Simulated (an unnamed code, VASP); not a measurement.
Two plane-wave programs on CoO

```
CELL_PARAMETERS angstrom
-1.50800 1.50800 2.10725
1.50800 -1.50800 2.10725
1.50800 1.50800 -2.10725
ATOMIC_POSITIONS crystal
Co 0.00000 0.00000 0.00000
O 0.50000 0.50000 0.00000
```

Alike in both runs: task single point; functional PBE; k mesh 12 × 12 × 12; occupations gaussian, width 0.02 eV; collinear spin; Hubbard terms Co d U = 3.32 eV.

|  | VASP | unnamed code |
| --- | --- | --- |
| version | VASP 6.6.1 | unnamed code |
| potentials or method | VASP PAW PBE potentials, release 64 (Co_sv, O) | scalar-relativistic, plane waves, PAW |
| plane-wave cutoff (eV) | 700 | 420 |
| valence electrons in the cell | 23 | 23 |

|  | VASP | unnamed code | unnamed code less VASP |
| --- | --- | --- | --- |
| pressure (GPa) | 1.8 | 10.4 | +8.66 |
| traceless stress, the component that is largest in VASP (GPa) | -5.01 | 1.52 | +6.530 |
| net moment per atom (μB) | 1.50 | 1.50 | 0.000 |
| size of the moment on the site where the two differ most (μB) | 2.70 | 2.59 | -0.106 |

Site moments also hang on the region over which each program counts them. The programs project onto different local orbitals, so the same U acts differently, and such runs can settle in different states. The unnamed code's warnings: minimisation memory short, reached outside group, stability check not made.

How long it took:

|  | VASP | unnamed code |
| --- | --- | --- |
| wall time | not given | 200 s |
| run on | 1 core | 1 thread |
| processor | Intel Xeon Platinum 8259CL (Skylake/Cascade Lake) | Arm Neoverse V2 |
| launch command | `mpirun -np 1 vasp_std > vasp.out` | `dft run input.yaml --threads 1 --pin off --max-ram 2560MiB --backend cpu --events-out ev --progress --plain --runs-dir out` |

Each run was timed once on a host shared with other jobs, which can slow it. A run may also have computed things that aren't shown. The unnamed code was a development build.
